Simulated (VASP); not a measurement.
The system is In3Cu.

```
In Cu
1.0
     4.48277    0.00000    0.00000
     0.00000    4.48277    0.00000
     0.00000    0.00000    4.48277
In Cu
3 1
Direct
  0.00000 0.50000 0.50000
  0.50000 0.00000 0.50000
  0.50000 0.50000 0.00000
  0.00000 0.00000 0.00000
```

Base run:

* Program: VASP 6.6.1
* Functional: PBE
* Potentials or basis: VASP PAW PBE potentials, release 64 (In_d, Cu)
* Cutoff: 600 eV
* k mesh: 4 × 4 × 4
* Occupations: fermi-dirac, width 0.34 eV
* Spin: no spin polarisation

Its results: band gap on the k mesh zero (bands 25 and 26 overlap by 4.20 eV); pressure 1.2 GPa.

Q: The run is repeated on the same cell with these changes: occupations from fermi-dirac, width 0.34 eV to tetrahedron. What comes out?

A: Band gap on the k mesh zero (bands 25 and 26 overlap by 4.38 eV); pressure 2.1 GPa.

Caveats: spin-orbit coupling is left out, which moves the levels of the heavy elements; so wide a smearing shifts energies and pressures (at least some runs); tetrahedron occupations give inexact forces and stress in metals (at least some runs).

Time and hardware: of two timed runs behind this (PBE single point; inputs of 4 atoms), the shorter needed 46 s of wall time and the longer 58 s, on one MPI rank of Intel Xeon 8481C. Launch command: `mpirun -np 1 vasp_std > vasp.out`. The hosts were shared with other jobs.
